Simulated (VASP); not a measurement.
Set up this calculation in VASP 6.6.1, as the native input.

```yaml
Task: single point
Functional: PBEsol
Potentials_or_basis: VASP PAW PBE potentials, release 64 (Se, W_sv)
Cutoff: 400 eV
k_mesh: 12 × 12 × 1
Occupations: gaussian, width 0.04 eV
Spin: no spin polarisation
Dipole_correction: yes
Further_INCAR_settings: ALGO = Normal; EDIFF = 1e-06; NBANDS = 20; NELMDL = -8
```

The structure of WSe2 lies in POSCAR:

```
WSe2
1.0
    3.2386405220      0.0000000000      0.0000000000
   -1.6193202610      2.8047449658      0.0000000000
    0.0000000000      0.0000000000     25.1600000000
Se W
2 1
Direct
    0.6666666667      0.3333333333      0.3055978874
    0.6666666667      0.3333333333      0.4395833605
    0.3333333333      0.6666666667      0.3725537518
```

One way to write it, as run:

INCAR

```
SYSTEM = WSe2
PREC = Accurate
ENCUT = 400
EDIFF = 1E-6
ISMEAR = 0
SIGMA = 0.04
LREAL = .FALSE.
LASPH = .TRUE.
NELM = 120
ALGO = Normal
ISIF = 2
LWAVE = .FALSE.
LCHARG = .TRUE.
LDIPOL = .TRUE.
IDIPOL = 3
DIPOL = 0.5 0.5 0.373
GGA = PS
LELF = .TRUE.
LVHAR = .TRUE.
LVACPOTAV = .TRUE.
NBANDS = 20
GGA_COMPAT = .FALSE.
NELMDL = -8
```

KPOINTS

```
Automatic mesh
0
G
  12 12 1
  0 0 0
```

Potentials or basis: VASP PAW PBE potentials, release 64 (Se, W_sv).

The run is started by

```bash
$ cat potpaw_PBE.64/Se/POTCAR potpaw_PBE.64/W_sv/POTCAR > POTCAR
$ mpirun -np 1 vasp_std > vasp.out
```

Results of the run:

| Quantity | Value |
| --- | --- |
| Largest force | 0.067 eV/Å |
| Band gap on the k mesh | 1.63 eV (least direct gap 1.83 eV) |

Caveat: the PAW data sets were made with another functional, which shifts forces and pressure a little; spin-orbit coupling is left out, which moves the levels of the heavy elements.

Wall time 4.1 min on 1 thread of Intel Xeon 8481C, with other jobs on the host, peak memory 0.32 GiB.
